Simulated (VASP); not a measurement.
# CdSe (I-4m2) in VASP: single point with HSE06

Aim: the single point of CdSe with HSE06.

All numbers are computed with VASP 6.6.1; they aren't measurements. Logs are shortened: lines on timing, memory, paths and dates and some standing lists are left out, and cuts for length are marked.

### 1 The cell of the first run

Symmetry: I-4m2, No. 119, tetragonal system. The conventional cell has a = 4.512 Å, b = 4.512 Å, c = 5.755 Å, α = 90.00°, β = 90.00°, γ = 90.00°. Cd (site symmetry -4m2) has 4 Se at 2.68 Å within 3.5 Å. Se (site symmetry -4m2) has 4 Cd at 2.68 Å within 3.5 Å.

### 2 Single point, HSE06 (epitaxial xy strain +4.0%)

Input file POSCAR:

```
CdSe
1.0
    0.0000000000      3.1904922036      2.8772840228
    3.1904922036      0.0000000000      2.8772840228
    3.1904922036      3.1904922036      0.0000000000
Cd Se
1 1
Direct
    0.0000000000      0.0000000000      0.0000000000
    0.2500000000      0.2500000000      0.2500000000
```

Input file INCAR.step1:

```
SYSTEM = CdSe
PREC     = Accurate       ! precision mode
ENCUT    = 520            ! plane-wave cutoff, eV
EDIFF    = 1E-5           ! SCF threshold, eV
ISMEAR   = 0              ! smearing method
SIGMA    = 0.01           ! smearing width, eV
LREAL    = .False.        ! projectors in reciprocal space
LASPH    = .True.         ! aspherical terms in the spheres
NELM     = 60             ! most SCF steps
ALGO     = Normal         ! electronic algorithm
ISIF     = 2              ! what is computed and relaxed
LWAVE    = .True.         ! write WAVECAR
LCHARG   = .False.        ! write CHGCAR
NBANDS   = 16             ! bands
GGA      = PE             ! functional
KPAR     = 2
```

Input file INCAR.step2:

```
SYSTEM = CdSe
PREC     = Accurate       ! precision mode
ENCUT    = 520            ! plane-wave cutoff, eV
EDIFF    = 1E-7           ! SCF threshold, eV
ISMEAR   = 0              ! smearing method
SIGMA    = 0.01           ! smearing width, eV
LREAL    = .False.        ! projectors in reciprocal space
LASPH    = .True.         ! aspherical terms in the spheres
NELM     = 60             ! most SCF steps
ALGO     = Normal         ! electronic algorithm
ISIF     = 2              ! what is computed and relaxed
LWAVE    = .False.        ! write WAVECAR
LCHARG   = .False.        ! write CHGCAR
GGA      = PE             ! functional
LHFCALC  = .True.         ! exact exchange
HFSCREEN = 0.2079         ! screening, 1/A
PRECFOCK = Normal       
NBANDS   = 16             ! bands
ISTART   = 1            
KPAR     = 2
```

Input file KPOINTS:

```
regular mesh
0
Gamma
  6 6 6
  0 0 0
```

Potentials or basis: VASP PAW PBE potentials, release 64 (Cd, Se).

Launch:

```
> cat potpaw_PBE.64/Cd/POTCAR potpaw_PBE.64/Se/POTCAR > POTCAR
> cp INCAR.step1 INCAR
> mpirun -np 2 vasp_std > vasp.out
> cp INCAR.step2 INCAR
> mpirun -np 2 vasp_std > vasp.out
```

OUTCAR:

```text
SYSTEM = CdSe
   PREC = Accurate
   ENCUT = 520
   EDIFF = 1E-7
   ISMEAR = 0
   LREAL = .False.
   LASPH = .True.
   NELM = 60
   ISIF = 2
   GGA = PE
   LHFCALC = .True.
   HFSCREEN = 0.2079
   PRECFOCK = Normal
   ISTART = 1

 ion  position               nearest neighbor table
   1  0.000  0.000  0.000-   2 2.68   2 2.68   2 2.68   2 2.68
   2  0.250  0.250  0.250-   1 2.68   1 2.68   1 2.68   1 2.68

  LATTYP: Found a body centered tetragonal cell.
 ALAT       =     4.5120373450
 C/A-ratio  =     1.2753812980

  Lattice vectors:

 A1 = (   0.0000000000,  -3.1904922036,  -2.8772840228)
 A2 = (   0.0000000000,   3.1904922036,  -2.8772840228)
 A3 = (   3.1904922036,   0.0000000000,   2.8772840228)

Analysis of symmetry for initial positions (statically):
=====================================================================
 Subroutine PRICEL returns:
 Original cell was already a primitive cell.

 Routine SETGRP: Setting up the symmetry group for a
 body centered tetragonal supercell.

 Subroutine GETGRP returns: Found  8 space group operations
 (whereof  8 operations were pure point group operations)
 out of a pool of 16 trial point group operations.

The static configuration has the point symmetry D_2d.

Analysis of symmetry for dynamics (positions and initial velocities):
=====================================================================
 Subroutine PRICEL returns:
 Original cell was already a primitive cell.

 Routine SETGRP: Setting up the symmetry group for a
 body centered tetragonal supercell.

 Subroutine GETGRP returns: Found  8 space group operations
 (whereof  8 operations were pure point group operations)
 out of a pool of 16 trial point group operations.

The dynamic configuration has the point symmetry D_2d.

 Subroutine INISYM returns: Found  8 space group operations
 (whereof  8 operations are pure point group operations),
 and found     1 'primitive' translations

----------------------------------------------------------------------------------------

                                     Primitive cell

  volume of cell :      58.5771

  direct lattice vectors                    reciprocal lattice vectors
     0.000000000  3.190492204  2.877284023    -0.156715631  0.156715631  0.173774989
     3.190492204  0.000000000  2.877284023     0.156715631 -0.156715631  0.173774989
     3.190492204  3.190492204  0.000000000     0.156715631  0.156715631 -0.173774989

  length of vectors
     4.296277906  4.296277906  4.512037345     0.281633317  0.281633317  0.281633317

  position of ions in fractional coordinates (direct lattice)
     0.000000000  0.000000000  0.000000000
     0.250000000  0.250000000  0.250000000

  ion indices of the primitive-cell ions
   primitive index   ion index
                 1           1
                 2           2

----------------------------------------------------------------------------------------

 KPOINTS: regular mesh

Automatic generation of k-mesh.
 Grid dimensions read from file:
 generate k-points for:    6    6    6

 Generating k-lattice:

  Cartesian coordinates                     Fractional coordinates (reciprocal lattice)
    -0.026119272  0.026119272  0.028962498     0.166666667 -0.000000000  0.000000000
     0.026119272 -0.026119272  0.028962498    -0.000000000  0.166666667  0.000000000
     0.026119272  0.026119272 -0.028962498     0.000000000  0.000000000  0.166666667

  Length of vectors
     0.046938886  0.046938886  0.046938886

  Shift w.r.t. Gamma in fractional coordinates (k-lattice)
     0.000000000  0.000000000  0.000000000

 Subroutine IBZKPT returns following result:
 ===========================================

 Found     30 irreducible k-points:

 Following reciprocal coordinates:
            Coordinates               Weight
  0.000000  0.000000  0.000000      1.000000
  0.166667  0.000000  0.000000      8.000000
  0.333333  0.000000  0.000000      8.000000
  0.500000 -0.000000  0.000000      4.000000
  0.166667  0.166667  0.000000      2.000000
  0.333333  0.166667  0.000000      8.000000
[... 16 lines left out ...]
  0.333333  0.000000  0.333333      4.000000
  0.500000  0.000000  0.333333     16.000000
 [... further k-points ...]
   k-points           NKPTS =     30   k-points in BZ     NKDIM =    216   number of bands    NBANDS=     16
   number of dos      NEDOS =    301   number of ions     NIONS =      2
   total plane-waves  NPLWV =  36864
   dimension x,y,z NGX =    32 NGY =   32 NGZ =   36
   dimension x,y,z NGXF=    64 NGYF=   64 NGZF=   72
   ions per type =               1   1
   NGX,Y,Z   is equivalent  to a cutoff of  12.38, 12.38, 13.26 a.u.
   NGXF,Y,Z  is equivalent  to a cutoff of  24.77, 24.77, 26.53 a.u.
 SYSTEM =  CdSe
   PREC   = accura    normal or accurate (medium, high low for compatibility)
   ISTART =      1    job   : 0-new  1-cont  2-samecut
   ICHARG =      0    charge: 1-file 2-atom 10-const
   ISPIN  =      1    spin polarized calculation?
   LNONCOLLINEAR =      F non collinear calculations
   LSORBIT =      F    spin-orbit coupling
   LASPH  =      T    aspherical Exc in radial PAW
   ENCUT  =  520.0 eV  38.22 Ry    6.18 a.u.   7.99  7.99  8.39*2*pi/ulx,y,z
   NELM   =     60;   NELMIN=  2; NELMDL=  0     # of ELM steps
   EDIFF  = 0.1E-06   stopping-criterion for ELM
   LREAL  =      F    real-space projection
   EDIFFG = 0.1E-05   stopping-criterion for IOM
   NSW    =      0    number of steps for IOM
   IBRION =     -1    ionic relax: 0-MD 1-quasi-New 2-CG
   NFREE  =      0    steps in history (QN), initial steepest desc. (CG)
   ISIF   =      2    stress and relaxation
   ISYM   =      3    0-nonsym 1-usesym 2-fastsym
   POTIM  = 0.5000    time-step for ionic-motion
   TEBEG  =    0.0;   TEEND  =   0.0 temperature during run
   PSTRESS=    0.0 pullay stress
   NELECT =      18.0000    total number of electrons
   NUPDOWN=      -1.0000    fix difference up-down
   EMIN   =  10.00;   EMAX   =-10.00  energy-range for DOS
   EFERMI =   0.00;   METHOD = LEGACY
   ISMEAR =     0;   SIGMA  =   0.01  broadening in eV -4-tet -1-fermi 0-gaus
   EFERMI_NEDOS =   21; number of points for ismear=-14 and -15
   IALGO  =     38    algorithm
   IMIX   =      1    mixing-type and parameters
     AMIX     =   0.40;   BMIX     =  1.00
     AMIX_MAG =   1.60;   BMIX_MAG =  1.00
  volume/ion in A,a.u.               =      29.29       197.65
  Fermi-wavevector in a.u.,A,eV,Ry     =   1.104730  2.087638 16.604948  1.220429
  Thomas-Fermi vector in A             =   2.241207
   LORBIT       =      0    0 simple, 1 ext, 2 COOP (PROOUT), +10 PAW based schemes
   GGA     = PE    functional components
   LHFCALC =     T    Hartree Fock is set to
   PRECFOCK=normal    Normal, Fast or Accurate (Low or Medium for compatibility)
   ENCUT4O =  -1.0   cutoff for four orbital integrals eV
   NKREDX  =     1    reduce k-point grid by
   NKREDY  =     1    reduce k-point grid by
   NKREDZ  =     1    reduce k-point grid by
   AEXX    =    0.2500 exact exchange contribution
   HFSCREEN=    0.2079 screening length (either q_TF or 0.3 A-1)
   HFSCREENC=   0.2079 screening length for correlation (either q_TF or 0.3 A-1)
   ENCUTFOCK=  -1.0 apply spherical cutoff to Coloumb kernel
   IVDW    =     0    specifies the selected vdW correction
   LEPSILON=     F    determine dielectric tensor
   LRPA    =     F    only Hartree local field effects (RPA)
 non-spin polarized calculation
 Gauss-broadening in eV      SIGMA  =   0.01
  energy-cutoff  :      520.00
  volume of cell :       58.58
 maximum number of plane-waves:      1602
  NGX = 24; NGY = 24; NGZ = 28

 number of electron      18.0000001 magnetization

 Free energy of the ion-electron system (eV)
  ---------------------------------------------------
  ext. energy  EPLUGINS =         0.00000000
  ---------------------------------------------------
  free energy    TOTEN  =        -6.82469149 eV

  energy without entropy =       -6.82469149  energy(sigma->0) =       -6.82469149

 E-fermi :   0.3083     XC(G=0):  -7.2555

 val. band max:        0.1998972417   @ k =   0.0000   0.0000   0.0000
 cond. band min:       1.4498819115   @ k =   0.0000   0.0000   0.0000
 fundamental gap:      1.2499846698
 Fermi energy:         0.3082689035

 k-point     1 :       0.0000    0.0000    0.0000
  band No.  band energies     occupation
      1     -13.4138      2.00000
      2      -8.9915      2.00000
      3      -8.9915      2.00000
      4      -8.9569      2.00000
      5      -8.6650      2.00000
      6      -8.6487      2.00000
[... 8 lines left out ...]
     15      11.4037      0.00000
     16      12.4404      0.00000

 k-point     2 :       0.1667    0.0000    0.0000
  band No.  band energies     occupation
      1     -13.3205      2.00000
      2      -8.9678      2.00000
      3      -8.9481      2.00000
      4      -8.8865      2.00000
      5      -8.6610      2.00000
      6      -8.6514      2.00000
[... 8 lines left out ...]
     15      10.9862      0.00000
     16      12.1721      0.00000

 k-point     3 :       0.3333    0.0000    0.0000
  band No.  band energies     occupation
      1     -13.1331      2.00000
      2      -8.9311      2.00000
      3      -8.8995      2.00000
      4      -8.6760      2.00000
      5      -8.6399      2.00000
      6      -8.5827      2.00000
[... 8 lines left out ...]
     15      11.7192      0.00000
     16      11.9531      0.00000

 k-point     4 :       0.5000   -0.0000    0.0000
  band No.  band energies     occupation
      1     -13.0397      2.00000
      2      -8.9191      2.00000
      3      -8.8805      2.00000
      4      -8.6597      2.00000
      5      -8.6217      2.00000
      6      -8.3615      2.00000
[... 8 lines left out ...]
     15      12.8365      0.00000
     16      13.7077      0.00000

 k-point     5 :       0.1667    0.1667    0.0000
  band No.  band energies     occupation
      1     -13.2788      2.00000
      2      -8.9415      2.00000
      3      -8.9415      2.00000
      4      -8.8784      2.00000
      5      -8.6491      2.00000
      6      -8.6475      2.00000
[... 8 lines left out ...]
     15      11.7340      0.00000
     16      13.1189      0.00000

 k-point     6 :       0.3333    0.1667    0.0000
  band No.  band energies     occupation
      1     -13.1205      2.00000
      2      -8.8973      2.00000
      3      -8.8954      2.00000
      4      -8.7592      2.00000
      5      -8.6278      2.00000
      6      -8.5586      2.00000
[... 8 lines left out ...]
     15      12.4601      0.00000
     16      12.9745      0.00000
[... 267 lines left out ...]
 k-point    21 :      -0.1667    0.3333    0.1667
  band No.  band energies     occupation
      1     -13.0200      2.00000
      2      -8.8754      2.00000
      3      -8.8259      2.00000
      4      -8.6977      2.00000
      5      -8.6451      2.00000
      6      -8.4254      2.00000
[... 8 lines left out ...]
     15      12.5495      0.00000
     16      13.7306      0.00000

 k-point    22 :      -0.3333    0.5000    0.1667
  band No.  band energies     occupation
      1     -12.9111      2.00000
      2      -8.8158      2.00000
      3      -8.8119      2.00000
      4      -8.7318      2.00000
      5      -8.6196      2.00000
      6      -8.1461      2.00000
[... 8 lines left out ...]
     15      13.9586      0.00000
     16      14.0434      0.00000

 k-point    23 :       0.3333    0.0000    0.3333
  band No.  band energies     occupation
      1     -13.0567      2.00000
      2      -8.8504      2.00000
      3      -8.7909      2.00000
      4      -8.7670      2.00000
      5      -8.6408      2.00000
      6      -8.5521      2.00000
[... 8 lines left out ...]
     15      12.7984      0.00000
     16      15.5962      0.00000

 k-point    24 :       0.5000    0.0000    0.3333
  band No.  band energies     occupation
      1     -12.9649      2.00000
      2      -8.8447      2.00000
      3      -8.7792      2.00000
      4      -8.7245      2.00000
      5      -8.6330      2.00000
      6      -8.3374      2.00000
[... 8 lines left out ...]
     15      13.2120      0.00000
     16      14.2807      0.00000

 [... further k-points ...]

------------------------ aborting loop because EDIFF is reached ----------------------------------------

  FORCE on cell =-STRESS in cart. coord.  units (eV):
  Direction    XX          YY          ZZ          XY          YZ          ZX
  --------------------------------------------------------------------------------------
  -------------------------------------------------------------------------------------
  Total       -0.4137251     -0.4137251      0.1934493      0.0000000      0.0000000      0.0000000
  in kB      -11.3160359    -11.3160359      5.2911435      0.0000000      0.0000000      0.0000000
  external PRESSURE =      -5.7803094 kB  Pullay stress =       0.0000000 kB

 VOLUME and BASIS-vectors are now :
 -----------------------------------------------------------------------------
  energy-cutoff  :      520.00
  volume of cell :       58.58
      direct lattice vectors                 reciprocal lattice vectors
     0.000000000  3.190492204  2.877284023    -0.156715631  0.156715631  0.173774989
     3.190492204  0.000000000  2.877284023     0.156715631 -0.156715631  0.173774989
     3.190492204  3.190492204  0.000000000     0.156715631  0.156715631 -0.173774989

 POSITION                                       TOTAL-FORCE (eV/Angst)
 -----------------------------------------------------------------------------------
      0.00000      0.00000      0.00000         0.000000      0.000000      0.000000
      1.59525      1.59525      1.43864        -0.000000     -0.000000      0.000000
 -----------------------------------------------------------------------------------
    total drift:                               -0.000001     -0.000001      0.000001

  FREE ENERGIE OF THE ION-ELECTRON SYSTEM (eV)
  ---------------------------------------------------
  free  energy   TOTEN  =        -6.8246914852 eV

  energy  without entropy=       -6.8246914852  energy(sigma->0) =       -6.82469149
```

Run time: 25 min. Hardware: 2 MPI ranks of Intel Xeon 6975P-C (Granite Rapids), shared host; peak memory 0.32 GiB.

What came out:

- Free energy: -6.8247 eV
- Pressure: -0.6 GPa
- Band gap on the k mesh: 1.25 eV

Caveat: the cell differs from its parent crystal (epitaxial xy strain +4.0%); the structure was generated, so it needn't be the stable form of CdSe; the PAW data sets were made with another functional, which shifts forces and pressure a little.
